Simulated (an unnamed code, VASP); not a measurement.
## One calculation of CsSe, two programs

```xyz
4
Lattice="4.7786 0.0000 0.0000 -2.3893 4.1384 0.0000 0.0000 0.0000 9.7451" Properties=species:S:1:pos:R:3 pbc="T T T"
Cs    0.0000    0.0000    3.9986
Cs    0.0000    0.0000    8.8711
Se    2.3893    1.3795    1.5624
Se    0.0000    2.7589    6.4349
```

Alike in both runs: functional PBE; k mesh 6 × 6 × 4; occupations gaussian, width 0.1 eV; no spin polarisation.

The unnamed code relaxed the structure, and its values are those at the end. VASP's run is a single point on that final structure, the one shown.

```csv
,VASP,unnamed code
version,VASP 6.6.1,unnamed code
potentials or method,"VASP PAW PBE potentials, release 64 (Cs_sv, Se)","scalar-relativistic, plane waves, PAW"
plane-wave cutoff (eV),520,420
valence electrons in the cell,30,50
```

|  | VASP | unnamed code | unnamed code less VASP |
| --- | --- | --- | --- |
| gap on the k mesh at the Fermi level (eV) | none | none | - |
| pressure (GPa) | 0.0 | 0.0 | -0.03 |

A gap of «none» marks a metal or a gap that the smearing closes. VASP's potentials hold 30 valence electrons a cell and the unnamed code's 50, so a difference there can come from the potentials and not from the codes.

Neither program's run includes spin-orbit coupling.

Time and hardware:

|  | unnamed code | VASP |
| --- | --- | --- |
| wall time | 188 s | not given |
| run on | 1 thread | 1 core |
| processor | Arm Neoverse V1 | AMD EPYC 9R45 (Zen 5) |
| launch command | `dft run input.yaml --threads 1 --pin off --max-ram 2560MiB --backend cpu --events-out ev --progress --plain --runs-dir out` | `mpirun -np 1 vasp_std > vasp.out` |

Each run was timed once on a host shared with other jobs, which can slow it. The unnamed code's time covers its whole relaxation, of 13 steps. The unnamed code was a development build.
